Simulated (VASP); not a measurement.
Here is a VASP 6.6.1 calculation.

File INCAR:

```
SYSTEM = B5N6
PREC     = Accurate       ! precision mode
ENCUT    = 520            ! plane-wave cutoff, eV
EDIFF    = 1E-6           ! SCF threshold, eV
ISMEAR   = 0              ! smearing method
SIGMA    = 0.05           ! smearing width, eV
LREAL    = .False.        ! projectors in reciprocal space
LASPH    = .True.         ! aspherical terms in the spheres
NELM     = 150            ! most SCF steps
ALGO     = Normal         ! electronic algorithm
ISIF     = 2              ! what is computed and relaxed
LWAVE    = .False.        ! write WAVECAR
LCHARG   = .False.        ! write CHGCAR
ISPIN    = 2              ! spin polarisation
MAGMOM   = 0 0 0 0 0 0 0 0 0 0 3 ! initial moments
LORBIT   = 11             ! projections on sites
LDIPOL   = .True.       
IDIPOL   = 3            
DIPOL    = 0.5 0.5 0.492
GGA      = PE             ! functional
IVDW     = 12             ! dispersion correction
IBRION   = 2              ! ionic algorithm
NSW      = 90             ! ionic steps
EDIFFG   = -0.03          ! ionic threshold
KPAR     = 4
```

KPOINTS

```
regular mesh
0
Gamma
  12 12 1
  0 0 0
```

File POSCAR:

```
B5N6
1.0
    2.5064381480      0.0000000000      0.0000000000
   -1.2532190740      2.1706391092      0.0000000000
    0.0000000000      0.0000000000     32.2336921101
B N
5 6
Selective dynamics
Direct
    0.6666666667      0.3333333333      0.2636992366  F F F
    0.3333333333      0.6666666667      0.3663378985  F F F
    0.6666666667      0.3333333333      0.4689765604  T T T
    0.3333333333      0.6666666667      0.5716152223  T T T
    0.6666666667      0.3333333333      0.6742538842  T T T
    0.3333333333      0.6666666667      0.2636992366  F F F
    0.6666666667      0.3333333333      0.3663378985  F F F
    0.3333333333      0.6666666667      0.4689765604  T T T
    0.6666666667      0.3333333333      0.5716152223  T T T
    0.3333333333      0.6666666667      0.6742538842  T T T
    0.3333333333      0.6666666667      0.7183071685  T T T
```

Potentials or basis: VASP PAW PBE potentials, release 64 (B, N).

Launch:

```console
$ cat potpaw_PBE.64/B/POTCAR potpaw_PBE.64/N/POTCAR > POTCAR
$ mpirun -np 4 vasp_std > vasp.out
```

Q: Predict the net moment.

A: 0.00 μB per cell.

Q: Predict the dispersion energy per atom.

A: -0.130 eV.

Step by step:
| step | energy change (eV) | largest force on free atoms (eV/Å) | pressure (GPa) |
| --- | --- | --- | --- |
| 1 | 0.0000 | 3.5817 | 4.24 |
| 2 | -0.2169 | 1.0847 | 1.19 |
| 3 | -0.2922 | 1.0789 | 2.10 |
| 4 | -0.3596 | 0.7711 | 2.02 |
| 5 | -0.3950 | 0.5853 | 1.88 |
| 6 | -0.3958 | 0.6240 | 1.81 |
| 7 | -0.4117 | 0.3612 | 2.20 |
| 8 | -0.4123 | 0.2058 | 2.12 |
| 9 | -0.4159 | 0.1614 | 2.07 |
| 10 | -0.4173 | 0.1149 | 2.02 |
| 11 | -0.4169 | 0.1611 | 1.87 |
| 12 | -0.4176 | 0.0076 | 1.96 |

Timing: the PBE+D3(BJ) relaxation behind this (11 atoms in its input) took 10 min of wall time on 4 MPI ranks of Intel Xeon Platinum 8559C (Emerald Rapids). The host was shared with other jobs.
